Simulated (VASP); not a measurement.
# Cu (P6_3/mmc) in VASP: single point with PBEsol

Aim: the single point of Cu with PBEsol.

Program: VASP 6.6.1. These are calculated values, not measurements. Logs are shortened: lines on timing, memory, paths and dates and some standing lists are left out, and cuts for length are marked.

## (1) The cell of the first run

The structure is hexagonal, space group P6_3/mmc (No. 194). The conventional cell has a = 2.531 Å, b = 2.531 Å, c = 8.262 Å, α = 90.00°, β = 90.00°, γ = 120.00°. Within 3.3 Å of Cu (site symmetry -3m) lie 12 Cu at 2.53 Å. Within 3.3 Å of Cu (site symmetry -6m2) lie 12 Cu at 2.53 Å.

This isn't the form of Cu at room conditions, which is fcc.

## (2) Single point, PBEsol

The input, INCAR:

```
SYSTEM = Cu
PREC     = Accurate       ! precision mode
ENCUT    = 600            ! plane-wave cutoff, eV
EDIFF    = 1E-6           ! SCF threshold, eV
ISMEAR   = -1             ! smearing method
SIGMA    = 0.1            ! smearing width, eV
LREAL    = .False.        ! projectors in reciprocal space
LASPH    = .True.         ! aspherical terms in the spheres
NELM     = 120            ! most SCF steps
ALGO     = Normal         ! electronic algorithm
ISIF     = 2              ! what is computed and relaxed
LWAVE    = .False.        ! write WAVECAR
LCHARG   = .True.         ! write CHGCAR
GGA      = PS             ! functional
LELF     = .True.         ! ELF
LVHAR    = .True.       
NBANDS   = 30             ! bands
GGA_COMPAT= .False.
```

The input, KPOINTS:

```
Automatic mesh
0
Gamma
  11 11 3
  0 0 0
```

The input, POSCAR:

```
Cu
1.0
    2.5307640000      0.0000000000      0.0000000000
   -1.2653820000      2.1917059150      0.0000000000
    0.0000000000      0.0000000000      8.2618150000
Cu
4
Direct
    0.0000000000      0.0000000000      0.0000000000
    0.0000000000      0.0000000000      0.5000000000
    0.3333333333      0.6666666667      0.2500000000
    0.6666666667      0.3333333333      0.7500000000
```

Potentials or basis: VASP PAW PBE potentials, release 64 (Cu).

Started as:

```
$ cat potpaw_PBE.64/Cu/POTCAR > POTCAR
$ mpirun -np 1 vasp_std > vasp.out
```

OUTCAR:

```text
SYSTEM = Cu
   PREC = Accurate
   ENCUT = 600
   EDIFF = 1E-6
   ISMEAR = -1
   LREAL = .False.
   LASPH = .True.
   NELM = 120
   ISIF = 2
   GGA = PS

 ion  position               nearest neighbor table
   1  0.000  0.000  0.000-   3 2.53   4 2.53   4 2.53   3 2.53   4 2.53   3 2.53
   2  0.000  0.000  0.500-   3 2.53   4 2.53   4 2.53   3 2.53   4 2.53   3 2.53
   3  0.333  0.667  0.250-   1 2.53   2 2.53   1 2.53   2 2.53   1 2.53   2 2.53
   4  0.667  0.333  0.750-   1 2.53   2 2.53   1 2.53   2 2.53   1 2.53   2 2.53

  LATTYP: Found a hexagonal cell.
 ALAT       =     2.5307640000
 C/A-ratio  =     3.2645537079

  Lattice vectors:

 A1 = (   2.5307640000,   0.0000000000,   0.0000000000)
 A2 = (  -1.2653820000,   2.1917059150,   0.0000000000)
 A3 = (   0.0000000000,   0.0000000000,   8.2618150000)

Analysis of symmetry for initial positions (statically):
=====================================================================
 Subroutine PRICEL returns:
 Original cell was already a primitive cell.

 Routine SETGRP: Setting up the symmetry group for a
 hexagonal supercell.

 Subroutine GETGRP returns: Found 24 space group operations
 (whereof 12 operations were pure point group operations)
 out of a pool of 24 trial point group operations.

The static configuration has the point symmetry D_3d.
 The point group associated with its full space group is D_6h.

Analysis of symmetry for dynamics (positions and initial velocities):
=====================================================================
 Subroutine PRICEL returns:
 Original cell was already a primitive cell.

 Routine SETGRP: Setting up the symmetry group for a
 hexagonal supercell.

 Subroutine GETGRP returns: Found 24 space group operations
 (whereof 12 operations were pure point group operations)
 out of a pool of 24 trial point group operations.

The dynamic configuration has the point symmetry D_3d.
 The point group associated with its full space group is D_6h.

 Subroutine INISYM returns: Found 24 space group operations
 (whereof 12 operations are pure point group operations),
 and found     1 'primitive' translations

----------------------------------------------------------------------------------------

                                     Primitive cell

  volume of cell :      45.8257

  direct lattice vectors                    reciprocal lattice vectors
     2.530764000  0.000000000  0.000000000     0.395137595  0.228132797  0.000000000
    -1.265382000  2.191705915  0.000000000     0.000000000  0.456265593  0.000000000
     0.000000000  0.000000000  8.261815000     0.000000000  0.000000000  0.121038779

  length of vectors
     2.530764000  2.530764000  8.261815000     0.456265593  0.456265593  0.121038779

  position of ions in fractional coordinates (direct lattice)
     0.000000000  0.000000000  0.000000000
     0.000000000  0.000000000  0.500000000
     0.333333333  0.666666667  0.250000000
     0.666666667  0.333333333  0.750000000

  ion indices of the primitive-cell ions
   primitive index   ion index
                 1           1
                 2           2
                 3           3
                 4           4

----------------------------------------------------------------------------------------

 KPOINTS: Automatic mesh

Automatic generation of k-mesh.
 Grid dimensions read from file:
 generate k-points for:   11   11    3

 Generating k-lattice:

  Cartesian coordinates                     Fractional coordinates (reciprocal lattice)
     0.035921600  0.020739345  0.000000000     0.090909091  0.000000000  0.000000000
     0.000000000  0.041478690  0.000000000     0.000000000  0.090909091  0.000000000
     0.000000000  0.000000000  0.040346260     0.000000000  0.000000000  0.333333333

  Length of vectors
     0.041478690  0.041478690  0.040346260

  Shift w.r.t. Gamma in fractional coordinates (k-lattice)
     0.000000000  0.000000000  0.000000000

 Subroutine IBZKPT returns following result:
 ===========================================

 Found     32 irreducible k-points:

 Following reciprocal coordinates:
            Coordinates               Weight
  0.000000  0.000000  0.000000      1.000000
  0.090909  0.000000  0.000000      6.000000
  0.181818  0.000000  0.000000      6.000000
  0.272727  0.000000  0.000000      6.000000
  0.363636  0.000000  0.000000      6.000000
  0.454545  0.000000  0.000000      6.000000
[... 16 lines left out ...]
  0.090909  0.090909  0.333333     12.000000
  0.181818  0.090909  0.333333     24.000000
 [... further k-points ...]
   k-points           NKPTS =     32   k-points in BZ     NKDIM =     32   number of bands    NBANDS=     30
   number of dos      NEDOS =    301   number of ions     NIONS =      4
   total plane-waves  NPLWV =  28000
   dimension x,y,z NGX =    20 NGY =   20 NGZ =   70
   dimension x,y,z NGXF=    40 NGYF=   40 NGZF=  140
   ions per type =               4
   NGX,Y,Z   is equivalent  to a cutoff of  13.14, 13.14, 14.09 a.u.
   NGXF,Y,Z  is equivalent  to a cutoff of  26.28, 26.28, 28.17 a.u.
 SYSTEM =  Cu
   PREC   = accura    normal or accurate (medium, high low for compatibility)
   ISTART =      0    job   : 0-new  1-cont  2-samecut
   ICHARG =      2    charge: 1-file 2-atom 10-const
   ISPIN  =      1    spin polarized calculation?
   LNONCOLLINEAR =      F non collinear calculations
   LSORBIT =      F    spin-orbit coupling
   LASPH  =      T    aspherical Exc in radial PAW
   ENCUT  =  600.0 eV  44.10 Ry    6.64 a.u.   5.05  5.05 16.50*2*pi/ulx,y,z
   NELM   =    120;   NELMIN=  2; NELMDL= -5     # of ELM steps
   EDIFF  = 0.1E-05   stopping-criterion for ELM
   LREAL  =      F    real-space projection
   EDIFFG = 0.1E-04   stopping-criterion for IOM
   NSW    =      0    number of steps for IOM
   IBRION =     -1    ionic relax: 0-MD 1-quasi-New 2-CG
   NFREE  =      0    steps in history (QN), initial steepest desc. (CG)
   ISIF   =      2    stress and relaxation
   ISYM   =      2    0-nonsym 1-usesym 2-fastsym
   POTIM  = 0.5000    time-step for ionic-motion
   TEBEG  =    0.0;   TEEND  =   0.0 temperature during run
   PSTRESS=    0.0 pullay stress
   NELECT =      44.0000    total number of electrons
   NUPDOWN=      -1.0000    fix difference up-down
   EMIN   =  10.00;   EMAX   =-10.00  energy-range for DOS
   EFERMI =   0.00;   METHOD = LEGACY
   ISMEAR =    -1;   SIGMA  =   0.10  broadening in eV -4-tet -1-fermi 0-gaus
   EFERMI_NEDOS =   21; number of points for ismear=-14 and -15
   IALGO  =     38    algorithm
   IMIX   =      4    mixing-type and parameters
     AMIX     =   0.40;   BMIX     =  1.00
     AMIX_MAG =   1.60;   BMIX_MAG =  1.00
  volume/ion in A,a.u.               =      11.46        77.31
  Fermi-wavevector in a.u.,A,eV,Ry     =   1.615062  3.052025 35.489790  2.608426
  Thomas-Fermi vector in A             =   2.709870
   LORBIT       =      0    0 simple, 1 ext, 2 COOP (PROOUT), +10 PAW based schemes
   GGA     = PS    functional components
   LHFCALC =     F    Hartree Fock is set to
   AEXX    =    0.0000 exact exchange contribution
   IVDW    =     0    specifies the selected vdW correction
   LEPSILON=     F    determine dielectric tensor
   LRPA    =     F    only Hartree local field effects (RPA)
 non-spin polarized calculation
  energy-cutoff  :      600.00
  volume of cell :       45.83
 maximum number of plane-waves:      1546
   NGX = 11   NGY = 11   NGZ = 33

 number of electron      44.0000004 magnetization

 Free energy of the ion-electron system (eV)
  ---------------------------------------------------
  ext. energy  EPLUGINS =         0.00000000
  ---------------------------------------------------
  free energy    TOTEN  =       -17.23752193 eV

  energy without entropy =      -17.19282743  energy(sigma->0) =      -17.21517468

 E-fermi :   7.8468     XC(G=0): -13.0872

 val. band max:        7.8406051230   @ k =   0.2727   0.1818   0.0000
 cond. band min:       7.9021744881   @ k =   0.2727   0.1818   0.0000
 fundamental gap:      0.0615693651
 Fermi energy:         7.8467615583

 k-point     1 :       0.0000    0.0000    0.0000
  band No.  band energies     occupation
      1      -1.8422      2.00000
      2       0.3234      2.00000
      3       0.3248      2.00000
      4       2.5094      2.00000
      5       4.3867      2.00000
      6       4.3960      2.00000
[... 22 lines left out ...]
     29      29.9086      0.00000
     30      30.0555      0.00000

 k-point     2 :       0.0909    0.0000    0.0000
  band No.  band energies     occupation
      1      -1.5695      2.00000
      2       0.5657      2.00000
      3       0.5671      2.00000
      4       2.6701      2.00000
      5       4.2625      2.00000
      6       4.3322      2.00000
[... 22 lines left out ...]
     29      27.6967      0.00000
     30      27.7232      0.00000

 k-point     3 :       0.1818    0.0000    0.0000
  band No.  band energies     occupation
      1      -0.7748      2.00000
      2       1.2365      2.00000
      3       1.2376      2.00000
      4       3.0655      2.00000
      5       4.0521      2.00000
      6       4.1773      2.00000
[... 22 lines left out ...]
     29      23.5392      0.00000
     30      23.6295      0.00000

 k-point     4 :       0.2727    0.0000    0.0000
  band No.  band energies     occupation
      1       0.4480      2.00000
      2       2.0844      2.00000
      3       2.0854      2.00000
      4       3.3581      2.00000
      5       3.8527      2.00000
      6       3.9283      2.00000
[... 616 lines left out ...]
     29      19.0463      0.00000
     30      20.9152      0.00000

 k-point    23 :       0.0909    0.0909    0.3333
  band No.  band energies     occupation
      1      -0.7874      2.00000
      2      -0.0680      2.00000
      3       2.1951      2.00000
      4       2.8372      2.00000
      5       4.1158      2.00000
      6       4.2696      2.00000
[... 22 lines left out ...]
     29      24.6169      0.00000
     30      24.7801      0.00000

 k-point    24 :       0.1818    0.0909    0.3333
  band No.  band energies     occupation
      1       0.2084      2.00000
      2       0.8584      2.00000
      3       2.7828      2.00000
      4       3.2920      2.00000
      5       3.8612      2.00000
      6       3.8868      2.00000
[... 22 lines left out ...]
     29      22.1625      0.00000
     30      22.8445      0.00000

 [... further k-points ...]

------------------------ aborting loop because EDIFF is reached ----------------------------------------

  FORCE on cell =-STRESS in cart. coord.  units (eV):
  Direction    XX          YY          ZZ          XY          YZ          ZX
  --------------------------------------------------------------------------------------
  -------------------------------------------------------------------------------------
  Total       -0.5724361     -0.5724361     -0.0361105      0.0000000      0.0000000      0.0000000
  in kB      -20.0137381    -20.0137381     -1.2625103      0.0000000      0.0000000      0.0000000
  external PRESSURE =     -13.7633289 kB  Pullay stress =       0.0000000 kB

 VOLUME and BASIS-vectors are now :
 -----------------------------------------------------------------------------
  energy-cutoff  :      600.00
  volume of cell :       45.83
      direct lattice vectors                 reciprocal lattice vectors
     2.530764000  0.000000000  0.000000000     0.395137595  0.228132797  0.000000000
    -1.265382000  2.191705915  0.000000000     0.000000000  0.456265593  0.000000000
     0.000000000  0.000000000  8.261815000     0.000000000  0.000000000  0.121038779

 POSITION                                       TOTAL-FORCE (eV/Angst)
 -----------------------------------------------------------------------------------
      0.00000      0.00000      0.00000        -0.000000      0.000000      0.000000
      0.00000      0.00000      4.13091        -0.000000      0.000000      0.000000
     -0.00000      1.46114      2.06545        -0.000000      0.000000      0.000000
      1.26538      0.73057      6.19636         0.000000     -0.000000     -0.000000
 -----------------------------------------------------------------------------------
    total drift:                                0.000000     -0.000000      0.000000

  FREE ENERGIE OF THE ION-ELECTRON SYSTEM (eV)
  ---------------------------------------------------
  free  energy   TOTEN  =       -17.2375219283 eV

  energy  without entropy=      -17.1928274326  energy(sigma->0) =      -17.21517468
```

Run time: 96 s. Hardware: 1 thread of Intel Xeon 8481C, shared host; peak memory 0.18 GiB.

What came out:

```yaml
Free_energy: -17.2375 eV
Pressure: -1.4 GPa
Band_gap_on_the_k_mesh: zero (bands 22 and 23 overlap by 4.42 eV)
```

Levels at points of the mesh, in eV from the Fermi level:
| k point | band 20 | band 21 | band 22 | band 23 | band 24 | band 25 |
| --- | --- | --- | --- | --- | --- | --- |
| (0.00, 0.00, 0.00) | -2.06 | -2.06 | -1.77 | -1.77 | -1.19 | 3.83 |

Caveat: the PAW data sets were made with another functional, which shifts forces and pressure a little.

The gap in the log of VASP goes by the Fermi energy; the results here count the filled bands.